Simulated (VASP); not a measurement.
# Li3GeN2 (R-3m) in VASP: single point with PBE

Aim: the single point of Li3GeN2 with PBE.

All numbers are computed with VASP 6.6.1; they aren't measurements. Logs are shortened: lines on timing, memory, paths and dates and some standing lists are left out, and cuts for length are marked.

### 1 The cell of the first run

Symmetry: R-3m, No. 166, trigonal system. Conventional cell: a = 4.124 Å, b = 4.124 Å, c = 14.786 Å, α = 90.00°, β = 90.00°, γ = 120.00°. Within 2.5 Å of Li (site symmetry 2/m) lie 2 N at 1.86 Å and 4 Li at 2.06 Å. Within 3.4 Å of Ge (site symmetry -3m) lie 6 N at 2.59 Å and 6 Li at 2.74 Å. Within 2.6 Å of N (site symmetry 3m) lie 3 Li at 1.86 Å and 3 Ge at 2.59 Å.

The cell was generated, and may not be a known phase.

### 2 Single point, PBE

The input, INCAR:

```
SYSTEM = Li3GeN2
ALGO = Normal
EDIFF = 1E-6
ENCUT = 750
GGA = PE
GGA_COMPAT = .FALSE.
ISIF = 2
ISMEAR = 0
LASPH = .TRUE.
LCHARG = .TRUE.
LELF = .TRUE.
LREAL = .FALSE.
LVHAR = .TRUE.
LWAVE = .FALSE.
NBANDS = 26
NELM = 120
PREC = Accurate
SIGMA = 0.2
```

The input, KPOINTS:

```
k-points
0
G
  5 5 5
  0 0 0
```

The input, POSCAR:

```
Li3GeN2
1.0
    2.0621273651      1.1905697893      4.9285477852
   -2.0621273651      1.1905697893      4.9285477852
    0.0000000000     -2.3811395787      4.9285477852
Li Ge N
3 1 2
Direct
    0.5000000000      0.5000000000      0.0000000000
    0.0000000000      0.5000000000      0.5000000000
    0.5000000000      0.0000000000      0.5000000000
    0.5000000000      0.5000000000      0.5000000000
    0.7636389857      0.7636389857      0.7636389857
    0.2363610143      0.2363610143      0.2363610143
```

Potentials or basis: VASP PAW PBE potentials, release 64 (Li_sv, Ge_d, N).

Command:

```
$ cat potpaw_PBE.64/Li_sv/POTCAR potpaw_PBE.64/Ge_d/POTCAR potpaw_PBE.64/N/POTCAR > POTCAR
$ mpirun -np 1 vasp_std > vasp.out
```

OUTCAR:

```text
SYSTEM = Li3GeN2
   EDIFF = 1E-6
   ENCUT = 750
   GGA = PE
   ISIF = 2
   ISMEAR = 0
   LASPH = .TRUE.
   LREAL = .FALSE.
   NELM = 120
   PREC = Accurate

 ion  position               nearest neighbor table
   1  0.500  0.500  0.000-   5 1.86   6 1.86   2 2.06   3 2.06   3 2.06   2 2.06   4 2.74   4 2.74

   2  0.000  0.500  0.500-   5 1.86   6 1.86   1 2.06   1 2.06   3 2.06   3 2.06   4 2.74   4 2.74

   3  0.500  0.000  0.500-   5 1.86   6 1.86   1 2.06   1 2.06   2 2.06   2 2.06   4 2.74   4 2.74

   4  0.500  0.500  0.500-   2 2.74   3 2.74   3 2.74   2 2.74   1 2.74   1 2.74
   5  0.764  0.764  0.764-   1 1.86   2 1.86   3 1.86
   6  0.236  0.236  0.236-   1 1.86   2 1.86   3 1.86

  LATTYP: Found a trigonal (rhomboedric) cell.
 ALAT       =     5.4736102313
 COS(alpha) =     0.7161340972

  Lattice vectors:

 A1 = (   2.0621273651,   1.1905697893,   4.9285477852)
 A2 = (  -2.0621273651,   1.1905697893,   4.9285477852)
 A3 = (   0.0000000000,  -2.3811395787,   4.9285477852)

Analysis of symmetry for initial positions (statically):
=====================================================================
 Subroutine PRICEL returns:
 Original cell was already a primitive cell.

 Routine SETGRP: Setting up the symmetry group for a
 trigonal (rhombohedral) supercell.

 Subroutine GETGRP returns: Found 12 space group operations
 (whereof 12 operations were pure point group operations)
 out of a pool of 12 trial point group operations.

The static configuration has the point symmetry D_3d.

Analysis of symmetry for dynamics (positions and initial velocities):
=====================================================================
 Subroutine PRICEL returns:
 Original cell was already a primitive cell.

 Routine SETGRP: Setting up the symmetry group for a
 trigonal (rhombohedral) supercell.

 Subroutine GETGRP returns: Found 12 space group operations
 (whereof 12 operations were pure point group operations)
 out of a pool of 12 trial point group operations.

The dynamic configuration has the point symmetry D_3d.

 Subroutine INISYM returns: Found 12 space group operations
 (whereof 12 operations are pure point group operations),
 and found     1 'primitive' translations

----------------------------------------------------------------------------------------

                                     Primitive cell

  volume of cell :      72.6007

  direct lattice vectors                    reciprocal lattice vectors
     2.062127365  1.190569789  4.928547785     0.242468049  0.139988994  0.067633175
    -2.062127365  1.190569789  4.928547785    -0.242468049  0.139988994  0.067633175
     0.000000000 -2.381139579  4.928547785     0.000000000 -0.279977987  0.067633175

  length of vectors
     5.473610231  5.473610231  5.473610231     0.288031109  0.288031109  0.288031109

  position of ions in fractional coordinates (direct lattice)
     0.500000000  0.500000000  0.000000000
     0.000000000  0.500000000  0.500000000
     0.500000000  0.000000000  0.500000000
     0.500000000  0.500000000  0.500000000
     0.763638986  0.763638986  0.763638986
     0.236361014  0.236361014  0.236361014

  ion indices of the primitive-cell ions
   primitive index   ion index
                 1           1
                 2           2
                 3           3
                 4           4
                 5           5
                 6           6

----------------------------------------------------------------------------------------

 KPOINTS: k-points

Automatic generation of k-mesh.
 Grid dimensions read from file:
 generate k-points for:    5    5    5

 Generating k-lattice:

  Cartesian coordinates                     Fractional coordinates (reciprocal lattice)
     0.048493610  0.027997799  0.013526635     0.200000000  0.000000000  0.000000000
    -0.048493610  0.027997799  0.013526635     0.000000000  0.200000000  0.000000000
     0.000000000 -0.055995597  0.013526635     0.000000000  0.000000000  0.200000000

  Length of vectors
     0.057606222  0.057606222  0.057606222

  Shift w.r.t. Gamma in fractional coordinates (k-lattice)
     0.000000000  0.000000000  0.000000000

 Subroutine IBZKPT returns following result:
 ===========================================

 Found     19 irreducible k-points:

 Following reciprocal coordinates:
            Coordinates               Weight
  0.000000  0.000000  0.000000      1.000000
  0.200000 -0.000000  0.000000      6.000000
  0.400000  0.000000  0.000000      6.000000
  0.200000  0.200000  0.000000      6.000000
  0.400000  0.200000  0.000000     12.000000
 -0.400000  0.200000  0.000000     12.000000
[... 11 lines left out ...]
  0.400000  0.400000  0.400000      2.000000
 -0.400000  0.400000  0.400000      6.000000
   k-points           NKPTS =     19   k-points in BZ     NKDIM =     19   number of bands    NBANDS=     26
   number of dos      NEDOS =    301   number of ions     NIONS =      6
   total plane-waves  NPLWV = 125000
   dimension x,y,z NGX =    50 NGY =   50 NGZ =   50
   dimension x,y,z NGXF=   100 NGYF=  100 NGZF=  100
   ions per type =               3   1   2
   NGX,Y,Z   is equivalent  to a cutoff of  15.19, 15.19, 15.19 a.u.
   NGXF,Y,Z  is equivalent  to a cutoff of  30.37, 30.37, 30.37 a.u.
 SYSTEM =  Li3GeN2
   PREC   = accura    normal or accurate (medium, high low for compatibility)
   ISTART =      0    job   : 0-new  1-cont  2-samecut
   ICHARG =      2    charge: 1-file 2-atom 10-const
   ISPIN  =      1    spin polarized calculation?
   LNONCOLLINEAR =      F non collinear calculations
   LSORBIT =      F    spin-orbit coupling
   LASPH  =      T    aspherical Exc in radial PAW
   ENCUT  =  750.0 eV  55.12 Ry    7.42 a.u.  12.22 12.22 12.22*2*pi/ulx,y,z
   NELM   =    120;   NELMIN=  2; NELMDL= -5     # of ELM steps
   EDIFF  = 0.1E-05   stopping-criterion for ELM
   LREAL  =      F    real-space projection
   EDIFFG = 0.1E-04   stopping-criterion for IOM
   NSW    =      0    number of steps for IOM
   IBRION =     -1    ionic relax: 0-MD 1-quasi-New 2-CG
   NFREE  =      0    steps in history (QN), initial steepest desc. (CG)
   ISIF   =      2    stress and relaxation
   ISYM   =      2    0-nonsym 1-usesym 2-fastsym
   POTIM  = 0.5000    time-step for ionic-motion
   TEBEG  =    0.0;   TEEND  =   0.0 temperature during run
   PSTRESS=    0.0 pullay stress
   NELECT =      33.0000    total number of electrons
   NUPDOWN=      -1.0000    fix difference up-down
   EMIN   =  10.00;   EMAX   =-10.00  energy-range for DOS
   EFERMI =   0.00;   METHOD = LEGACY
   ISMEAR =     0;   SIGMA  =   0.20  broadening in eV -4-tet -1-fermi 0-gaus
   EFERMI_NEDOS =   21; number of points for ismear=-14 and -15
   IALGO  =     38    algorithm
   IMIX   =      4    mixing-type and parameters
     AMIX     =   0.40;   BMIX     =  1.00
     AMIX_MAG =   1.60;   BMIX_MAG =  1.00
  volume/ion in A,a.u.               =      12.10        81.66
  Fermi-wavevector in a.u.,A,eV,Ry     =   1.258730  2.378655 21.557091  1.584401
  Thomas-Fermi vector in A             =   2.392325
   LORBIT       =      0    0 simple, 1 ext, 2 COOP (PROOUT), +10 PAW based schemes
   GGA     = PE    functional components
   LHFCALC =     F    Hartree Fock is set to
   AEXX    =    0.0000 exact exchange contribution
   IVDW    =     0    specifies the selected vdW correction
   LEPSILON=     F    determine dielectric tensor
   LRPA    =     F    only Hartree local field effects (RPA)
 non-spin polarized calculation
 Gauss-broadening in eV      SIGMA  =   0.20
  energy-cutoff  :      750.00
  volume of cell :       72.60
 maximum number of plane-waves:      3396
 NGX is ok and might be reduce to    50

 number of electron      33.0000005 magnetization

 Free energy of the ion-electron system (eV)
  ---------------------------------------------------
  ext. energy  EPLUGINS =         0.00000000
  ---------------------------------------------------
  free energy    TOTEN  =       -22.35528180 eV

  energy without entropy =      -22.31656666  energy(sigma->0) =      -22.33592423

 E-fermi :   2.8161     XC(G=0):  -9.5391

 val. band max:        2.7997521519   @ k =  -0.4000   0.4000   0.4000
 cond. band min:       2.8756281733   @ k =   0.4000   0.2000   0.0000
 fundamental gap:      0.0758760214
 Fermi energy:         2.8160948242

 k-point     1 :       0.0000    0.0000    0.0000
  band No.  band energies     occupation
      1     -42.7916      2.00000
      2     -42.3729      2.00000
      3     -42.3729      2.00000
      4     -21.7788      2.00000
      5     -21.7788      2.00000
      6     -21.7685      2.00000
[... 18 lines left out ...]
     25      12.7767      0.00000
     26      12.7800      0.00000

 k-point     2 :       0.2000   -0.0000    0.0000
  band No.  band energies     occupation
      1     -42.7570      2.00000
      2     -42.4086      2.00000
      3     -42.3732      2.00000
      4     -21.7791      2.00000
      5     -21.7777      2.00000
      6     -21.7678      2.00000
[... 18 lines left out ...]
     25      12.2265      0.00000
     26      13.9174      0.00000

 k-point     3 :       0.4000    0.0000    0.0000
  band No.  band energies     occupation
      1     -42.6760      2.00000
      2     -42.4914      2.00000
      3     -42.3738      2.00000
      4     -21.7797      2.00000
      5     -21.7760      2.00000
      6     -21.7673      2.00000
[... 427 lines left out ...]
 k-point    18 :       0.4000    0.4000    0.4000
  band No.  band energies     occupation
      1     -42.7915      2.00000
      2     -42.3729      2.00000
      3     -42.3729      2.00000
      4     -21.7789      2.00000
      5     -21.7789      2.00000
      6     -21.7690      2.00000
[... 18 lines left out ...]
     25      12.8095      0.00000
     26      14.1766      0.00000

 k-point    19 :      -0.4000    0.4000    0.4000
  band No.  band energies     occupation
      1     -42.7569      2.00000
      2     -42.4086      2.00000
      3     -42.3732      2.00000
      4     -21.7791      2.00000
      5     -21.7777      2.00000
      6     -21.7683      2.00000
[... 18 lines left out ...]
     25      13.0997      0.00000
     26      13.9821      0.00000

------------------------ aborting loop because EDIFF is reached ----------------------------------------

  FORCE on cell =-STRESS in cart. coord.  units (eV):
  Direction    XX          YY          ZZ          XY          YZ          ZX
  --------------------------------------------------------------------------------------
  -------------------------------------------------------------------------------------
  Total       -0.0222149     -0.0222149      0.0087775      0.0000000     -0.0000000     -0.0000000
  in kB       -0.4902461     -0.4902461      0.1937060      0.0000000     -0.0000000     -0.0000000
  external PRESSURE =      -0.2622621 kB  Pullay stress =       0.0000000 kB

 VOLUME and BASIS-vectors are now :
 -----------------------------------------------------------------------------
  energy-cutoff  :      750.00
  volume of cell :       72.60
      direct lattice vectors                 reciprocal lattice vectors
     2.062127365  1.190569789  4.928547785     0.242468049  0.139988994  0.067633175
    -2.062127365  1.190569789  4.928547785    -0.242468049  0.139988994  0.067633175
     0.000000000 -2.381139579  4.928547785     0.000000000 -0.279977987  0.067633175

 POSITION                                       TOTAL-FORCE (eV/Angst)
 -----------------------------------------------------------------------------------
      0.00000      1.19057      4.92855        -0.000000      0.000000     -0.000000
     -1.03106     -0.59528      4.92855        -0.000000      0.000000     -0.000000
      1.03106     -0.59528      4.92855        -0.000000      0.000000     -0.000000
      0.00000     -0.00000      7.39282         0.000000      0.000000     -0.000000
      0.00000     -0.00000     11.29089        -0.000000     -0.000000      0.072799
      0.00000     -0.00000      3.49475        -0.000000      0.000000     -0.072799
 -----------------------------------------------------------------------------------
    total drift:                                0.000000     -0.000000      0.000000

  FREE ENERGIE OF THE ION-ELECTRON SYSTEM (eV)
  ---------------------------------------------------
  free  energy   TOTEN  =       -22.3552817958 eV

  energy  without entropy=      -22.3165666645  energy(sigma->0) =      -22.33592423
```

Run time: 2.7 min. Hardware: 1 thread of Intel Xeon 8481C, shared host; peak memory 0.37 GiB.

Results:

| Item | Value |
| --- | --- |
| Free energy | -22.3553 eV |
| Pressure | 0.0 GPa |
| Largest force | 0.073 eV/Å |
| Band gap on the k mesh | zero (an odd number of electrons rules out a gap without spin polarisation) |

Forces on the atoms (eV/Å):
```
Li   0.000  0.000  0.000
Li   0.000  0.000  0.000
Li   0.000  0.000  0.000
Ge   0.000  0.000  0.000
N    0.000  0.000  0.073
N    0.000  0.000 -0.073
```

Levels at points of the mesh, in eV from the Fermi level:
```csv
k point,band 13,band 14,band 15,band 16,band 17,band 18,band 19,band 20,band 21,band 22
"(0.00, 0.00, 0.00)",-1.50,-1.50,-1.25,-1.02,-1.02,-0.45,2.90,2.90,3.96,8.13
```

Caveat: the k points lie up to 0.36 Å⁻¹ apart, too coarse for converged energies and pressures of a metal; an odd number of electrons without spin polarisation forces a metal; a magnetic or distorted state may lie lower.

The gap in the log of VASP goes by the Fermi energy; the results here count the filled bands.